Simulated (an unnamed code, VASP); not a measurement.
**MgH: VASP beside the unnamed code**

```
Mg H
1.0
     3.35809    0.00000    0.00000
     0.00000    3.35809    0.00000
     0.00000    0.00000    4.51890
Mg H
2 2
Cartesian
  0.0000 1.6790 0.0000
  1.6790 0.0000 2.2594
  1.6790 1.6790 1.1297
  1.6790 1.6790 3.3892
```

Change from the starting cell: ordered vacancies on the anion sites of fluorite (P4_2/mmc, No. 131).

Alike in both runs: functional PBE; k mesh 14 × 14 × 10; occupations gaussian, width 0.1 eV; no spin polarisation.

The unnamed code relaxed the structure, and its values are those at the end. VASP's run is a single point on that final structure, the one shown.

```csv
,VASP,unnamed code
version,VASP 6.6.1,unnamed code
potentials or method,"VASP PAW PBE potentials, release 64 (Mg, H)","scalar-relativistic, plane waves, PAW"
plane-wave cutoff (eV),520,420
valence electrons in the cell,6,22
```

VASP gave:

* gap on the k mesh at the Fermi level (eV): none
* pressure (GPa): -0.2

Question: Which values does the unnamed code return?

Answer: gap on the k mesh at the Fermi level (eV): none; pressure (GPa): 0.0.

A gap of «none» marks a metal or a gap that the smearing closes. VASP's potentials hold 6 valence electrons a cell and the unnamed code's 22, so a difference there can come from the potentials and not from the codes.

Time and hardware:

- unnamed code: 24 s of wall time on 1 thread of an Arm Neoverse V1, started by `dft run input.yaml --threads 1 --pin off --max-ram 2048MiB --backend cpu --events-out ev --progress --plain --runs-dir out`.

Each run was timed once on a shared host, so it is rough. The unnamed code's time covers its whole relaxation, of 3 steps. The unnamed code was a development build.
